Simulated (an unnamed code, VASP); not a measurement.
CuOs2 in VASP and in the unnamed code

Contents of INCAR:

```
PREC = Accurate
ENCUT = 600
EDIFF = 1E-7
ISMEAR = 0
SIGMA = 0.1
LREAL = F
LASPH = T
NELM = 120
ALGO = Normal
ISIF = 3
LWAVE = F
LCHARG = F
GGA = PE
IBRION = 2
NSW = 90
EDIFFG = -0.04
GGA_COMPAT = F
NELMIN = 4
```

File KPOINTS:

```
regular mesh
0
Gamma
  6 6 4
```

File POSCAR:

```
CuOs2
1.0
    3.6287007853      0.0000000000      0.0000000000
    0.0000000000      3.6287007853      0.0000000000
    0.0000000000      0.0000000000      5.5366774758
Cu Os
2 4
Direct
    0.0000000000      0.5000000000      0.7000000000
    0.5000000000      0.0000000000      0.3000000000
    0.0000000000      0.0000000000      0.0000000000
    0.5000000000      0.5000000000      0.0000000000
    0.0000000000      0.5000000000      0.2700000000
    0.5000000000      0.0000000000      0.7300000000
```

Input for the unnamed code:

```yaml
crystal:
  lattice:
    - [3.6287007853, 0.0, 0.0]
    - [0.0, 3.6287007853, 0.0]
    - [0.0, 0.0, 5.5366774758]
  atoms:
    - { symbol: Cu, position: [0.0, 0.5, 0.7] }
    - { symbol: Cu, position: [0.5, 0.0, 0.3] }
    - { symbol: Os, position: [0.0, 0.0, 0.0] }
    - { symbol: Os, position: [0.5, 0.5, 0.0] }
    - { symbol: Os, position: [0.0, 0.5, 0.27] }
    - { symbol: Os, position: [0.5, 0.0, 0.73] }
basis:
  ecutwfc: 420
kpoints:
  mp_grid: { grid: [6, 6, 4] }
hamiltonian:
  xc: pbe
scf:
  occupations: { method: gaussian, width: 0.1 }
  lower_state_search: "off"
output:
  forces: true
  stress: true
  eigenvalues: true
relax:
  adjacent_minimum: "off"
  f_tol: 0.04
  max_steps: 70
  cell: { stress_tol: 0.4 }
```

Alike in both runs: task relaxation of cell and atoms; functional PBE; k mesh 6 × 6 × 4; occupations gaussian, width 0.1 eV; no spin polarisation.

|  | VASP | unnamed code |
| --- | --- | --- |
| version | VASP 6.6.1 | unnamed code |
| potentials or method | VASP PAW PBE potentials, release 64 (Cu, Os), cutoff 600 eV | scalar-relativistic, plane waves, PAW |
| valence electrons in the cell | 54 | 102 |

The unnamed code gave:

- gap on the k mesh at the Fermi level, each at its own relaxed structure (eV): none
- relaxed volume (Å³/atom): 14.49
- relaxed cell length with the largest relative difference (Å): 3.728

Task: Estimate VASP's values.

Result: gap on the k mesh at the Fermi level, each at its own relaxed structure (eV): none; relaxed volume (Å³/atom): 14.51; relaxed cell length with the largest relative difference (Å): 3.731.

A gap of «none» marks a metal or a gap that the smearing closes. VASP's potentials hold 54 valence electrons a cell and the unnamed code's 102, so a difference there can come from the potentials and not from the codes.

Neither program's run includes spin-orbit coupling. Noted on VASP's run: the volume moved by over 15 %.

Time and hardware:

- unnamed code: 51 s of wall time on 1 thread of an Intel Xeon 6975P-C (Granite Rapids), started by `dft run input.yaml --threads 1 --pin off --max-ram 2560MiB --backend cpu --events-out ev --progress --plain --runs-dir out`.

Each time is that of a single run on a shared host, so it is rough. The unnamed code's time covers its whole relaxation, of 9 steps. The unnamed code was a development build.
